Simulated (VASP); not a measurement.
Si3Ru4: single point with PBE

The system is Si3Ru4.

```
Si Ru
1.0
     4.82222    0.00000    0.00000
    -2.41111    4.17617    0.00000
     0.00000    0.00000    4.63619
Si Ru
3 4
Direct
  0.00000 0.50000 0.00000
  0.50000 0.00000 0.00000
  0.50000 0.50000 0.00000
  0.00000 0.00000 0.25496
  0.00000 0.00000 0.74504
  0.33333 0.66667 0.50000
  0.66667 0.33333 0.50000
```

```
Program                : VASP 6.6.1
Task                   : single point
Functional             : PBE
Potentials or basis    : VASP PAW PBE potentials, release 64 (Si, Ru_pv)
Cutoff                 : 500 eV
k mesh                 : 4 × 4 × 3
Occupations            : gaussian, width 0.2 eV
Spin                   : no spin polarisation
Dipole correction      : no
Further INCAR settings : ALGO = Normal; EDIFF = 1e-06; NBANDS = 43
```

- Pressure: 0.0 GPa
- Largest force: 0.016 eV/Å
- Band gap on the k mesh: zero (band 34 reaches 13.02 eV, above the bottom of band 35 at 12.14 eV)

Forces in eV/Å, atoms in the order of the input:
```
Si   0.000  0.000  0.000
Si   0.000  0.000  0.000
Si   0.000  0.000  0.000
Ru   0.000  0.000 -0.016
Ru   0.000  0.000  0.016
Ru   0.000  0.000  0.000
Ru   0.000  0.000  0.000
```

Stress tensor (GPa, compression positive):
```
-0.10  0.00  0.00
 0.00 -0.10  0.00
 0.00  0.00  0.26
```

Levels at points of the mesh, in eV from the Fermi level:
```tsv
k point	band 31	band 32	band 33	band 34	band 35	band 36
(0.00, 0.00, 0.00)	-0.18	-0.04	0.15	0.15	0.68	0.76
(0.50, 0.00, 0.00)	-0.31	0.00	0.06	0.11	0.74	0.85
```

It took 29 s on 1 thread of Intel(R) Xeon(R) Platinum 8259CL CPU @ 2.50GHz (Skylake/Cascade Lake) (shared host), peak memory 0.2 GiB.

Caveat: the k points lie up to 0.45 Å⁻¹ apart.
